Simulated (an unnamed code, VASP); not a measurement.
TePb: VASP and the unnamed code over several settings

```
Pb Te
1.0
     0.00000    3.29437    3.29437
     3.29437    0.00000    3.29437
     3.29437    3.29437    0.00000
Pb Te
1 1
Cartesian
  0.0000 0.0000 0.0000
  3.2944 3.2944 3.2944
```

Single points on this cell with VASP 6.6.1 and the unnamed code. Each row is one pair of runs. Alike in all rows: spin: off; smearing: fermi-dirac, width 0.05 eV; VASP's potentials, cutoff: VASP PAW PBE potentials, release 64 (Pb_d, Te), 520 eV.

```tsv
level	k mesh	unnamed code's potentials, cutoff	pressure (GPa), VASP	pressure (GPa), the unnamed code
PBE+D3(BJ)	7 × 7 × 7	unnamed-code PAW, 420 eV	-1.8	-1.8
BLYP	7 × 7 × 7	unnamed-code PAW, 420 eV	2.6	2.5
r2SCAN+D3(BJ)	7 × 7 × 7	unnamed-code PAW, 500 eV	-1.6	-1.6
BHLYP	4 × 4 × 4	unnamed-code PAW, 420 eV	0.3	0.8
```

Pressure (GPa): the two programs differ by at most 0.51.

VASP's potentials hold 20 valence electrons a cell and the unnamed code's 30, so a difference there can come from the potentials and not from the codes.

Neither program's run includes spin-orbit coupling.

The hosts were shared, and the unnamed code was a development build.
